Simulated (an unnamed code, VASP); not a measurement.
## Na: VASP beside the unnamed code

INCAR

```
SYSTEM = Na
ALGO     = Normal         ! electronic algorithm
EDIFF    = 1E-7           ! SCF threshold, eV
EDIFFG   = -0.01          ! ionic threshold
ENCUT    = 600            ! plane-wave cutoff, eV
GGA      = PS             ! functional
IBRION   = 2              ! ionic algorithm
ISIF     = 3              ! what is computed and relaxed
ISMEAR   = 0              ! smearing method
LASPH    = .TRUE.         ! aspherical terms in the spheres
LCHARG   = .FALSE.        ! write CHGCAR
LREAL    = .FALSE.        ! projectors in reciprocal space
LWAVE    = .FALSE.        ! write WAVECAR
NELM     = 100            ! most SCF steps
NSW      = 100            ! ionic steps
PREC     = Accurate       ! precision mode
SIGMA    = 0.1            ! smearing width, eV
```

The input KPOINTS:

```
k-points
0
G
  6 6 6
  0 0 0
```

Contents of POSCAR:

```
Na
1.0
   -4.2330128800      4.2330128800      4.2330128800
    4.2330128800     -4.2330128800      4.2330128800
    4.2330128800      4.2330128800     -4.2330128800
Na
8
Direct
    0.5000000000      0.0000000000      0.4513301000
    0.4513301000      0.5000000000      0.0000000000
    0.0000000000      0.9513301000      0.5000000000
    0.9513301000      0.5000000000      0.0000000000
    0.0000000000      0.4513301000      0.5000000000
    0.5000000000      0.0000000000      0.9513301000
    0.5486699000      0.5486699000      0.5486699000
    0.0486699000      0.0486699000      0.0486699000
```

Input for the unnamed code:

```yaml
crystal:
  lattice:
    - [-4.23301288, 4.23301288, 4.23301288]
    - [4.23301288, -4.23301288, 4.23301288]
    - [4.23301288, 4.23301288, -4.23301288]
  atoms:
    - { symbol: Na, position: [0.5, 0.0, 0.4513301] }
    - { symbol: Na, position: [0.4513301, 0.5, 0.0] }
    - { symbol: Na, position: [0.0, 0.9513301, 0.5] }
    - { symbol: Na, position: [0.9513301, 0.5, 0.0] }
    - { symbol: Na, position: [0.0, 0.4513301, 0.5] }
    - { symbol: Na, position: [0.5, 0.0, 0.9513301] }
    - { symbol: Na, position: [0.5486699, 0.5486699, 0.5486699] }
    - { symbol: Na, position: [0.0486699, 0.0486699, 0.0486699] }
basis:
  ecutwfc: 420
kpoints:
  mp_grid: { grid: [6, 6, 6] }
hamiltonian:
  xc: pbesol
scf:
  occupations: { method: gaussian, width: 0.1 }
output:
  forces: true
  stress: true
  eigenvalues: true
relax:
  adjacent_minimum: "off"
  f_tol: 0.01
  max_steps: 80
  cell: { stress_tol: 0.05 }
```

Alike in both runs: task relaxation of cell and atoms; functional PBEsol; k mesh 6 × 6 × 6; occupations gaussian, width 0.1 eV; no spin polarisation.

|  | VASP | unnamed code |
| --- | --- | --- |
| version | VASP 6.6.1 | unnamed code |
| potentials or method | VASP PAW PBE potentials, release 64 (Na_pv) | scalar-relativistic, plane waves, PAW |
| plane-wave cutoff (eV) | 600 | 420 |
| valence electrons in the cell | 56 | 72 |

|  | VASP | unnamed code | unnamed code less VASP |
| --- | --- | --- | --- |
| gap on the k mesh at the Fermi level, each at its own relaxed structure (eV) | none | none | - |
| relaxed volume (Å³/atom) | 36.27 | 36.31 | +0.033 |
| relaxed length of the cell vector where the two differ most in proportion (Å) | 7.224 | 7.226 | +0.0022 |

VASP's potentials were made for PBE, not for PBEsol. A gap of «none» marks a metal or a gap that the smearing closes. VASP's potentials hold 56 valence electrons a cell and the unnamed code's 72, so a difference there can come from the potentials and not from the codes.
